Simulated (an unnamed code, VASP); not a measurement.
**One calculation of Ga2SnTe2, two programs**

```
Ga Sn Te
1.0
     5.46499    0.00000    0.00000
     0.00000    5.46499    0.00000
     0.00000    0.00000    4.81999
Ga Sn Te
2 1 2
Direct
  0.50000 0.50000 0.75163
  0.50000 0.50000 0.24837
  0.00000 0.00000 0.00000
  0.50000 0.00000 0.50000
  0.00000 0.50000 0.50000
```

Change from the starting cell: species swapped into the BaAs2Pd2 type (P4/mmm, No. 123).

Alike in both runs: functional PBE; k mesh 4 × 4 × 4; occupations gaussian, width 0.1 eV; no spin polarisation.

The unnamed code relaxed the structure, and its values are those at the end. VASP's run is a single point on that final structure, the one shown.

```csv
,VASP,unnamed code
version,VASP 6.6.1,unnamed code
potentials or method,"VASP PAW PBE potentials, release 64 (Ga_d, Sn_d, Te)","scalar-relativistic, plane waves, PAW"
plane-wave cutoff (eV),520,420
valence electrons in the cell,52,72
```

|  | VASP | unnamed code | unnamed code less VASP |
| --- | --- | --- | --- |
| gap on the k mesh at the Fermi level (eV) | none | none | - |
| pressure (GPa) | 0.0 | 0.0 | -0.02 |

A gap of «none» marks a metal or a gap that the smearing closes. VASP's potentials hold 52 valence electrons a cell and the unnamed code's 72, so a difference there can come from the potentials and not from the codes.

Neither program's run includes spin-orbit coupling.

Run times:

|  | unnamed code | VASP |
| --- | --- | --- |
| wall time | 62 s | not given |
| run on | 1 thread | 1 core |
| processor | Intel Xeon 6975P-C (Granite Rapids) | Intel Xeon Platinum 8488C (Sapphire Rapids) |
| launch command | `dft run input.yaml --threads 1 --pin off --max-ram 2560MiB --backend cpu --events-out ev --progress --plain --runs-dir out` | `mpirun -np 1 vasp_std > vasp.out` |

Each time is that of a single run on a shared host, so it is rough. The unnamed code's time covers its whole relaxation, of 13 steps. The unnamed code was a development build. These times show the scale of the cost.
